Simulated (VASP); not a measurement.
A run of VASP 6.6.1:

The input INCAR:

```
PREC = Accurate
ENCUT = 600
EDIFF = 1E-6
ISMEAR = 0
SIGMA = 0.1
LREAL = F
LASPH = T
NELM = 100
ALGO = Normal
ISIF = 3
LWAVE = F
LCHARG = F
GGA = PE
IBRION = 2
NSW = 90
EDIFFG = -0.04
```

File KPOINTS:

```
Automatic mesh
0
Gamma
  6 6 4
```

Contents of POSCAR:

```
LiGaO4
1.0
    3.3729473800      0.0000000000      0.0000000000
    0.0000000000      3.3729473800      0.0000000000
    0.0000000000      0.0000000000      4.7700679200
Li Ga O
1 1 4
Direct
    0.0000000000      0.0000000000      0.0000000000
    0.5000000000      0.5000000000      0.5000000000
    0.5000000000      0.0000000000      0.2500000000
    0.0000000000      0.5000000000      0.7500000000
    0.5000000000      0.0000000000      0.7500000000
    0.0000000000      0.5000000000      0.2500000000
```

Potentials or basis: VASP PAW PBE potentials, release 64 (Li_sv, Ga_d, O).

The run is started by

```bash
$ cat potpaw_PBE.64/Li_sv/POTCAR potpaw_PBE.64/Ga_d/POTCAR potpaw_PBE.64/O/POTCAR > POTCAR
$ mpirun -np 1 vasp_std > vasp.out
```

Hardware: 1 thread of Intel(R) Xeon(R) Platinum 8375C CPU @ 2.90GHz (Ice Lake), on a shared host.

Problem. How long does it take, and how much memory?

Solution. Wall time 10 min on 1 thread of Intel(R) Xeon(R) Platinum 8375C CPU @ 2.90GHz (Ice Lake), with other jobs on the host, peak memory 0.21 GiB. Counts: scf iterations 173, k points 30, ion steps 24.
